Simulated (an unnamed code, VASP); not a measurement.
**C in VASP and in the unnamed code**

```
CELL_PARAMETERS angstrom
3.57155 0.00000 -3.57155
0.00000 3.57155 -3.57155
3.57155 3.57155 0.00000
ATOMIC_POSITIONS crystal
C 0.25000 0.25000 0.25000
C 0.25000 0.75000 0.75000
C 0.25000 0.75000 0.25000
C 0.75000 0.25000 0.75000
C 0.75000 0.25000 0.25000
C 0.75000 0.75000 0.75000
C 0.75000 0.75000 0.25000
C 0.12500 0.12500 0.12500
C 0.12500 0.12500 0.62500
C 0.12500 0.62500 0.12500
C 0.02936 0.67188 0.64938
C 0.62500 0.12500 0.12500
C 0.62500 0.12500 0.62500
C 0.62500 0.62500 0.12500
C 0.62500 0.62500 0.62500
```

Change from the starting cell: C vacancy; atom 11 moved -0.125 of the way to it and +0.350 Å across, host rigid.

Alike in both runs: task single point; functional PBE; k mesh 6 × 6 × 6; occupations gaussian, width 0.05 eV; no spin polarisation.

```csv
,VASP,unnamed code
version,VASP 6.6.1,unnamed code
potentials or method,"VASP PAW PBE potentials, release 64 (C_h)","scalar-relativistic, plane waves, PAW"
plane-wave cutoff (eV),1000,420
valence electrons in the cell,60,60
```

|  | VASP | unnamed code | unnamed code less VASP |
| --- | --- | --- | --- |
| gap on the k mesh at the Fermi level (eV) | none | none | - |
| rms of the force components (eV/Å) | 5.369 | 5.354 | -0.0152 |

Atom by atom the forces differ by 0.015 eV/Å (rms over components). A gap of «none» marks a metal or a gap that the smearing closes.

How long it took:

|  | VASP | unnamed code |
| --- | --- | --- |
| wall time | not given | 5.8 s |
| run on | 1 core | 4 threads |
| processor | Intel Xeon Platinum 8488C (Sapphire Rapids) | Intel Xeon Platinum 8488C (Sapphire Rapids) |
| launch command | `mpirun -np 1 vasp_std > vasp.out` | `dft run input.yaml --threads 4 --pin off --max-ram 8192MiB --backend cpu --events-out ev --progress --plain --runs-dir out` |

Each run was timed once on a host shared with other jobs, which can slow it. A time includes anything else that the run computed. The unnamed code was a development build. These times show the scale of the cost.
